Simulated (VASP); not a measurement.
# HfC (Fm-3m) in VASP: single point with PBE

Aim: the single point of HfC with PBE.

All numbers are computed with VASP 6.6.1; they aren't measurements. Logs are shortened: lines on timing, memory, paths and dates and some standing lists are left out, and cuts for length are marked.

## (1) The cell of the first run

It takes space group Fm-3m (No. 225, cubic). Conventional cell: a = 4.826 Å, b = 4.826 Å, c = 4.826 Å, α = 90.00°, β = 90.00°, γ = 90.00°. C (site symmetry m-3m) has 6 Hf at 2.41 Å within 3.2 Å. Within 3.2 Å of Hf (site symmetry m-3m) lie 6 C at 2.41 Å.

## (2) Single point, PBE

INCAR reads:

```
PREC     = Accurate       # precision mode
ENCUT    = 600            # plane-wave cutoff, eV
EDIFF    = 1E-6           # SCF threshold, eV
ISMEAR   = -1             # smearing method
SIGMA    = 0.1            # smearing width, eV
LREAL    = False          # projectors in reciprocal space
LASPH    = True           # aspherical terms in the spheres
NELM     = 120            # most SCF steps
ALGO     = Normal         # electronic algorithm
ISIF     = 2              # what is computed and relaxed
LWAVE    = False          # write WAVECAR
LCHARG   = False          # write CHGCAR
GGA      = PE             # functional
NBANDS   = 14             # bands
GGA_COMPAT= False
```

KPOINTS reads:

```
Automatic mesh
0
Gamma
  12 12 12
```

POSCAR reads:

```
HfC
1.0
    0.0000000000      2.4129290000      2.4129290000
    2.4129290000      0.0000000000      2.4129290000
    2.4129290000      2.4129290000      0.0000000000
C Hf
1 1
Direct
    0.0000000000      0.0000000000      0.0000000000
    0.5000000000      0.5000000000      0.5000000000
```

Potentials or basis: VASP PAW PBE potentials, release 64 (C, Hf_pv).

The run is started by

```
$ cat potpaw_PBE.64/C/POTCAR potpaw_PBE.64/Hf_pv/POTCAR > POTCAR
$ mpirun -np 1 vasp_std > vasp.out
```

OUTCAR:

```text
PREC = Accurate
   ENCUT = 600
   EDIFF = 1E-6
   ISMEAR = -1
   LREAL = False
   LASPH = True
   NELM = 120
   ISIF = 2
   GGA = PE

 ion  position               nearest neighbor table
   1  0.000  0.000  0.000-   2 2.41   2 2.41   2 2.41   2 2.41   2 2.41   2 2.41
   2  0.500  0.500  0.500-   1 2.41   1 2.41   1 2.41   1 2.41   1 2.41   1 2.41

  LATTYP: Found a face centered cubic cell.
 ALAT       =     4.8258580000

  Lattice vectors:

 A1 = (   0.0000000000,   2.4129290000,   2.4129290000)
 A2 = (   2.4129290000,   0.0000000000,   2.4129290000)
 A3 = (   2.4129290000,   2.4129290000,   0.0000000000)

Analysis of symmetry for initial positions (statically):
=====================================================================
 Subroutine PRICEL returns:
 Original cell was already a primitive cell.

 Routine SETGRP: Setting up the symmetry group for a
 face centered cubic supercell.

 Subroutine GETGRP returns: Found 48 space group operations
 (whereof 48 operations were pure point group operations)
 out of a pool of 48 trial point group operations.

The static configuration has the point symmetry O_h .

Analysis of symmetry for dynamics (positions and initial velocities):
=====================================================================
 Subroutine PRICEL returns:
 Original cell was already a primitive cell.

 Routine SETGRP: Setting up the symmetry group for a
 face centered cubic supercell.

 Subroutine GETGRP returns: Found 48 space group operations
 (whereof 48 operations were pure point group operations)
 out of a pool of 48 trial point group operations.

The dynamic configuration has the point symmetry O_h .

 Subroutine INISYM returns: Found 48 space group operations
 (whereof 48 operations are pure point group operations),
 and found     1 'primitive' translations

----------------------------------------------------------------------------------------

                                     Primitive cell

  volume of cell :      28.0972

  direct lattice vectors                    reciprocal lattice vectors
     0.000000000  2.412929000  2.412929000    -0.207217038  0.207217038  0.207217038
     2.412929000  0.000000000  2.412929000     0.207217038 -0.207217038  0.207217038
     2.412929000  2.412929000  0.000000000     0.207217038  0.207217038 -0.207217038

  length of vectors
     3.412396917  3.412396917  3.412396917     0.358910438  0.358910438  0.358910438

  position of ions in fractional coordinates (direct lattice)
     0.000000000  0.000000000  0.000000000
     0.500000000  0.500000000  0.500000000

  ion indices of the primitive-cell ions
   primitive index   ion index
                 1           1
                 2           2

----------------------------------------------------------------------------------------

 KPOINTS: Automatic mesh

Automatic generation of k-mesh.
 Grid dimensions read from file:
 generate k-points for:   12   12   12

 Generating k-lattice:

  Cartesian coordinates                     Fractional coordinates (reciprocal lattice)
    -0.017268086  0.017268086  0.017268086     0.083333333  0.000000000  0.000000000
     0.017268086 -0.017268086  0.017268086     0.000000000  0.083333333  0.000000000
     0.017268086  0.017268086 -0.017268086     0.000000000  0.000000000  0.083333333

  Length of vectors
     0.029909203  0.029909203  0.029909203

  Shift w.r.t. Gamma in fractional coordinates (k-lattice)
     0.000000000  0.000000000  0.000000000

 Subroutine IBZKPT returns following result:
 ===========================================

 Found     72 irreducible k-points:

 Following reciprocal coordinates:
            Coordinates               Weight
  0.000000  0.000000  0.000000      1.000000
  0.083333  0.000000  0.000000      8.000000
  0.166667  0.000000  0.000000      8.000000
  0.250000  0.000000  0.000000      8.000000
  0.333333  0.000000  0.000000      8.000000
  0.416667  0.000000  0.000000      8.000000
[... 16 lines left out ...]
  0.500000  0.166667  0.000000     24.000000
 -0.416667  0.166667  0.000000     24.000000
 [... further k-points ...]
   k-points           NKPTS =     72   k-points in BZ     NKDIM =     72   number of bands    NBANDS=     14
   number of dos      NEDOS =    301   number of ions     NIONS =      2
   total plane-waves  NPLWV =  21952
   dimension x,y,z NGX =    28 NGY =   28 NGZ =   28
   dimension x,y,z NGXF=    56 NGYF=   56 NGZF=   56
   ions per type =               1   1
   NGX,Y,Z   is equivalent  to a cutoff of  13.64, 13.64, 13.64 a.u.
   NGXF,Y,Z  is equivalent  to a cutoff of  27.28, 27.28, 27.28 a.u.
 SYSTEM =  unknown system
   PREC   = accura    normal or accurate (medium, high low for compatibility)
   ISTART =      0    job   : 0-new  1-cont  2-samecut
   ICHARG =      2    charge: 1-file 2-atom 10-const
   ISPIN  =      1    spin polarized calculation?
   LNONCOLLINEAR =      F non collinear calculations
   LSORBIT =      F    spin-orbit coupling
   LASPH  =      T    aspherical Exc in radial PAW
   ENCUT  =  600.0 eV  44.10 Ry    6.64 a.u.   6.82  6.82  6.82*2*pi/ulx,y,z
   NELM   =    120;   NELMIN=  2; NELMDL= -5     # of ELM steps
   EDIFF  = 0.1E-05   stopping-criterion for ELM
   LREAL  =      F    real-space projection
   EDIFFG = 0.1E-04   stopping-criterion for IOM
   NSW    =      0    number of steps for IOM
   IBRION =     -1    ionic relax: 0-MD 1-quasi-New 2-CG
   NFREE  =      0    steps in history (QN), initial steepest desc. (CG)
   ISIF   =      2    stress and relaxation
   ISYM   =      2    0-nonsym 1-usesym 2-fastsym
   POTIM  = 0.5000    time-step for ionic-motion
   TEBEG  =    0.0;   TEEND  =   0.0 temperature during run
   PSTRESS=    0.0 pullay stress
   NELECT =      14.0000    total number of electrons
   NUPDOWN=      -1.0000    fix difference up-down
   EMIN   =  10.00;   EMAX   =-10.00  energy-range for DOS
   EFERMI =   0.00;   METHOD = LEGACY
   ISMEAR =    -1;   SIGMA  =   0.10  broadening in eV -4-tet -1-fermi 0-gaus
   EFERMI_NEDOS =   21; number of points for ismear=-14 and -15
   IALGO  =     38    algorithm
   IMIX   =      4    mixing-type and parameters
     AMIX     =   0.40;   BMIX     =  1.00
     AMIX_MAG =   1.60;   BMIX_MAG =  1.00
  volume/ion in A,a.u.               =      14.05        94.80
  Fermi-wavevector in a.u.,A,eV,Ry     =   1.297865  2.452610 22.918394  1.684454
  Thomas-Fermi vector in A             =   2.429230
   LORBIT       =      0    0 simple, 1 ext, 2 COOP (PROOUT), +10 PAW based schemes
   GGA     = PE    functional components
   LHFCALC =     F    Hartree Fock is set to
   AEXX    =    0.0000 exact exchange contribution
   IVDW    =     0    specifies the selected vdW correction
   LEPSILON=     F    determine dielectric tensor
   LRPA    =     F    only Hartree local field effects (RPA)
 non-spin polarized calculation
  energy-cutoff  :      600.00
  volume of cell :       28.10
 maximum number of plane-waves:       960
   NGX = 13   NGY = 13   NGZ = 13

 number of electron      14.0000001 magnetization

 Free energy of the ion-electron system (eV)
  ---------------------------------------------------
  ext. energy  EPLUGINS =         0.00000000
  ---------------------------------------------------
  free energy    TOTEN  =       -20.82935381 eV

  energy without entropy =      -20.81995901  energy(sigma->0) =      -20.82465641

 E-fermi :   5.1171     XC(G=0): -11.7453

 val. band max:        5.0656886422   @ k =   0.0833   0.0000   0.0000
 cond. band min:       5.1667747378   @ k =   0.5000   0.4167   0.0000
 fundamental gap:      0.1010860956
 Fermi energy:         5.1170554485

 k-point     1 :       0.0000    0.0000    0.0000
  band No.  band energies     occupation
      1     -24.9848      2.00000
      2     -24.9848      2.00000
      3     -24.9848      2.00000
      4      -6.6218      2.00000
      5       6.0675      0.00015
      6       6.0675      0.00015
      7       6.0675      0.00015
      8       6.4648      0.00000
      9       6.4648      0.00000
     10       6.4648      0.00000
     11       8.1686      0.00000
     12       8.1686      0.00000
     13      10.6895      0.00000
     14      15.8033      0.00000

 k-point     2 :       0.0833    0.0000    0.0000
  band No.  band energies     occupation
      1     -25.0154      2.00000
      2     -24.9880      2.00000
      3     -24.9880      2.00000
      4      -6.4751      2.00000
      5       5.0657      1.25133
      6       5.3797      0.13485
      7       5.3797      0.13485
      8       6.7430      0.00000
      9       6.7430      0.00000
     10       7.0223      0.00000
     11       8.8914      0.00000
     12       8.8914      0.00000
     13      11.1090      0.00000
     14      16.2214      0.00000

 k-point     3 :       0.1667    0.0000    0.0000
  band No.  band energies     occupation
      1     -25.0979      2.00000
      2     -24.9968      2.00000
      3     -24.9968      2.00000
      4      -6.0532      2.00000
      5       3.6777      2.00000
      6       4.4272      1.99798
      7       4.4272      1.99798
      8       7.2138      0.00000
      9       7.2138      0.00000
     10       7.4193      0.00000
     11      10.2841      0.00000
     12      10.2841      0.00000
     13      12.0602      0.00000
     14      17.2663      0.00000
[... 324 lines left out ...]
 k-point    23 :       0.5000    0.1667    0.0000
  band No.  band energies     occupation
      1     -25.3736      2.00000
      2     -25.0962      2.00000
      3     -25.0587      2.00000
      4      -3.8864      2.00000
      5       0.2873      2.00000
      6       2.5472      2.00000
      7       2.9611      2.00000
      8       7.9219      0.00000
      9      10.0453      0.00000
     10      10.2755      0.00000
     11      12.6508      0.00000
     12      13.5020      0.00000
     13      15.1012      0.00000
     14      16.4045      0.00000

 k-point    24 :      -0.4167    0.1667    0.0000
  band No.  band energies     occupation
      1     -25.3779      2.00000
      2     -25.1110      2.00000
      3     -25.0484      2.00000
      4      -3.7484      2.00000
      5       0.1102      2.00000
      6       2.5743      2.00000
      7       2.7441      2.00000
      8       8.9239      0.00000
      9       9.5759      0.00000
     10       9.7563      0.00000
     11      12.7059      0.00000
     12      14.1117      0.00000
     13      14.7054      0.00000
     14      17.0665      0.00000

 [... further k-points ...]
[... 5 lines left out ...]
  --------------------------------------------------------------------------------------
  -------------------------------------------------------------------------------------
  Total       -3.7977514     -3.7977514     -3.7977514      0.0000000      0.0000000      0.0000000
  in kB     -216.5576324   -216.5576324   -216.5576324      0.0000000      0.0000000      0.0000000
  external PRESSURE =    -216.5576324 kB  Pullay stress =       0.0000000 kB

 VOLUME and BASIS-vectors are now :
 -----------------------------------------------------------------------------
  energy-cutoff  :      600.00
  volume of cell :       28.10
      direct lattice vectors                 reciprocal lattice vectors
     0.000000000  2.412929000  2.412929000    -0.207217038  0.207217038  0.207217038
     2.412929000  0.000000000  2.412929000     0.207217038 -0.207217038  0.207217038
     2.412929000  2.412929000  0.000000000     0.207217038  0.207217038 -0.207217038

 POSITION                                       TOTAL-FORCE (eV/Angst)
 -----------------------------------------------------------------------------------
      0.00000      0.00000      0.00000         0.000000     -0.000000      0.000000
      2.41293      2.41293      2.41293        -0.000000      0.000000     -0.000000
 -----------------------------------------------------------------------------------
    total drift:                                0.000000      0.000000      0.000000

  FREE ENERGIE OF THE ION-ELECTRON SYSTEM (eV)
  ---------------------------------------------------
  free  energy   TOTEN  =       -20.8293538139 eV

  energy  without entropy=      -20.8199590058  energy(sigma->0) =      -20.82465641
```

Wall time 30 s (1 thread of Intel Xeon 8481C, shared host); peak memory 0.18 GiB.

Results:

- Free energy: -20.8294 eV
- Pressure: -21.7 GPa
- Band gap on the k mesh: zero (bands 7 and 8 overlap by 1.32 eV)

Caveat: the cell stands under tension; spin-orbit coupling is left out, which moves the levels of the heavy elements.

The gap in the log of VASP goes by the Fermi energy; the results here count the filled bands.